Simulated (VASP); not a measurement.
Input of a VASP 6.6.1 run:

The input INCAR:

```
SYSTEM = GaP
PREC = Accurate ; ENCUT = 400
EDIFF = 1E-6 ; ISMEAR = 0
SIGMA = 0.05 ; LREAL = .False.
LASPH = .True. ; NELM = 120
ALGO = Normal ; ISIF = 2
LWAVE = .False. ; LCHARG = .False.
LDIPOL = .True. ; IDIPOL = 3
DIPOL = 0.5 0.5 0.392 ; GGA = PE
IVDW = 12 ; NBANDS = 26
GGA_COMPAT = .False. ; NELMDL = -8
```

Contents of KPOINTS:

```
Automatic mesh
0
Gamma
  9 9 1
  0 0 0
```

The input POSCAR:

```
GaP
1.0
    3.8812079030      0.0000000000      0.0000000000
   -1.9406039515      3.3612246414      0.0000000000
    0.0000000000      0.0000000000     18.2936108563
Ga P
2 2
Direct
    0.3333333333      0.6666666667      0.2676784516
    0.2222222222      0.7777777778      0.5386367368
    0.6666666667      0.3333333333      0.2459875218
    0.5555555556      0.4444444444      0.5169458071
```

Potentials or basis: VASP PAW PBE potentials, release 64 (Ga_d, P).

Command:

```bash
$ cat potpaw_PBE.64/Ga_d/POTCAR potpaw_PBE.64/P/POTCAR > POTCAR
$ mpirun -np 1 vasp_std > vasp.out
```

(1) Estimate the largest force.

(2) What does it give for the band gap on the k mesh?

(3) What does it give for the dispersion energy per atom?

Results:

(1) 0.049 eV/Å.

(2) 0.95 eV (least direct gap 1.33 eV).

(3) -0.155 eV.

Caveat: the cell differs from its parent crystal (layers slid over each other).

Cost: the PBE+D3(BJ) single point behind this (4 atoms in its input) took 2.8 min of wall time on one MPI rank of AMD EPYC 7R43 (Zen 3). The host was shared, so the time is rough.
